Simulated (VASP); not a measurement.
# Ac2TeO2: single point with PBEsol

Crystal: Ac2TeO2.

```
Ac O Te
1.0
     4.28270    0.00000    0.00000
    -2.14135    3.70893    0.00000
     0.00000    0.00000    7.79330
Ac O Te
2 2 1
Cartesian
  0.0000 2.4726 2.3389
  2.1414 1.2363 5.4543
  0.0000 2.4726 4.8010
  2.1414 1.2363 2.9923
  0.0000 0.0000 0.0000
```

```json
{
 "Program": "VASP 6.6.1",
 "Task": "single point",
 "Functional": "PBEsol",
 "Potentials or basis": "VASP PAW PBE potentials, release 64 (Ac, O, Te)",
 "Cutoff": "600 eV",
 "k mesh": "6 × 6 × 4",
 "Occupations": "gaussian, width 0.05 eV",
 "Spin": "no spin polarisation"
}
```

| Property | Result |
| --- | --- |
| Pressure | -1.7 GPa |
| Largest force | 0.033 eV/Å |
| Band gap on the k mesh | 1.06 eV (least direct gap 1.16 eV) |

Forces in eV/Å, atoms in the order of the input:
```
Ac   0.000  0.000  0.012
Ac   0.000  0.000 -0.012
O    0.000  0.000  0.033
O    0.000  0.000 -0.033
Te   0.000  0.000  0.000
```

Stress tensor (GPa, compression positive):
```
-1.82  0.00  0.00
 0.00 -1.82  0.00
 0.00  0.00 -1.58
```

Levels at points of the mesh, in eV from the valence-band top:
```csv
k point,band 18,band 19,band 20,band 21,band 22,band 23
"(0.00, 0.00, 0.00)",-1.20,-0.10,-0.10,1.06,3.60,3.64
"(0.50, 0.00, 0.00)",-2.40,-1.59,-0.70,1.83,3.46,4.09
"(0.00, 0.00, 0.50)",-2.41,0.00,0.00,1.98,2.57,4.04
"(0.50, 0.00, 0.50)",-1.97,-1.50,-0.79,2.43,2.46,4.15
```

Wall time 2.8 min on 1 thread of Intel(R) Xeon(R) 6975P-C (Granite Rapids), on a shared host, peak memory 0.35 GiB.

Caveat: the PAW data sets were made with another functional, which shifts forces and pressure a little; spin-orbit coupling is left out, which moves the levels of the heavy elements. A k mesh can miss the band edges.
